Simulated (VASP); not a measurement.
Input of a VASP 6.6.1 run:

Contents of INCAR:

```
ALGO     = Normal         # electronic algorithm
EDIFF    = 1E-6           # SCF threshold, eV
ENCUT    = 600            # plane-wave cutoff, eV
GGA      = PE             # functional
GGA_COMPAT= F            
ISIF     = 2              # what is computed and relaxed
ISMEAR   = 0              # smearing method
LASPH    = T              # aspherical terms in the spheres
LCHARG   = F              # write CHGCAR
LREAL    = F              # projectors in reciprocal space
LWAVE    = F              # write WAVECAR
NBANDS   = 26             # bands
NELM     = 120            # most SCF steps
PREC     = Accurate       # precision mode
SIGMA    = 0.2            # smearing width, eV
```

Contents of KPOINTS:

```
k-points
0
Gamma
  4 3 4
```

File POSCAR:

```
Al3Si2N3
1.0
    3.8064228130      0.0000000000     -0.3367560293
    0.0000000000      7.4592816595      0.0000000000
   -1.1347376853      0.0000000000      4.0341183996
Al Si N
3 2 3
Direct
    0.5000000000      0.2509863739      0.5000000000
    0.5000000000      0.7490136261      0.5000000000
    0.5000000000      0.0000000000      0.0000000000
    0.0000000000      0.0000000000      0.5000000000
    0.0000000000      0.5000000000      0.5000000000
    0.0000000000      0.0000000000      0.0000000000
    0.5000000000      0.5000000000      0.0000000000
    0.5000000000      0.5000000000      0.5000000000
```

Potentials or basis: VASP PAW PBE potentials, release 64 (Al, Si, N).

Command:

```console
$ cat potpaw_PBE.64/Al/POTCAR potpaw_PBE.64/Si/POTCAR potpaw_PBE.64/N/POTCAR > POTCAR
$ mpirun -np 1 vasp_std > vasp.out
```

(1) Estimate the pressure.

(2) Estimate the largest force.

(3) Estimate the band gap on the k mesh.

## Answers

(1) -0.1 GPa.

(2) 0.009 eV/Å.

(3) zero (bands 16 and 17 overlap by 1.05 eV).

Caveat: the k points lie up to 0.44 Å⁻¹ apart, too coarse for converged energies and pressures of a metal.

The PBE single point behind this (8 atoms in its input) took 1.7 min of wall time on one MPI rank of Intel Xeon 8481C. The host was shared with other jobs.
